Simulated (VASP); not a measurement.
The system is KBr.

```xyz
2
Lattice="3.9763 0.0000 0.0000 0.0000 3.9763 0.0000 0.0000 0.0000 3.9763" Properties=species:S:1:pos:R:3 pbc="T T T"
K     0.0000    0.0000    0.0000
Br    1.9881    1.9881    1.9881
```

Base run:

- Program: VASP 6.6.1
- Functional: PBE-based screened hybrid with 75 % exact exchange
- Potentials or basis: VASP PAW PBE potentials, release 64 (K_sv, Br)
- Cutoff: 400 eV
- k mesh: 4 × 4 × 4
- Occupations: gaussian, width 0.01 eV
- Spin: no spin polarisation

Its results: band gap on the k mesh 7.67 eV (least direct gap 8.01 eV); pressure -0.3 GPa.

Question: The run is repeated on the same cell with these changes: functional from PBE-based screened hybrid with 75 % exact exchange to r2SCAN; cutoff from 400 eV to 550 eV; occupations from gaussian, width 0.01 eV to methfessel-paxton, width 0.2 eV. What comes out?

Answer: Band gap on the k mesh 4.77 eV (least direct gap 5.05 eV); pressure 0.0 GPa.

Caveats: the structure was generated, so it needn't be the stable form of KBr; the PAW data sets were made with another functional, which shifts forces and pressure a little.

A k mesh can miss the band edges.

Time and hardware: of two timed runs behind this (inputs of 2 atoms), the shorter took 31 s of wall time and the longer 3.9 min, on one MPI rank of Intel Xeon Platinum 8375C (Ice Lake). Of these: r2SCAN single point, 31 s. Launch command: `mpirun -np 1 vasp_std > vasp.out`. The hosts were shared with other jobs, which can slow a run.
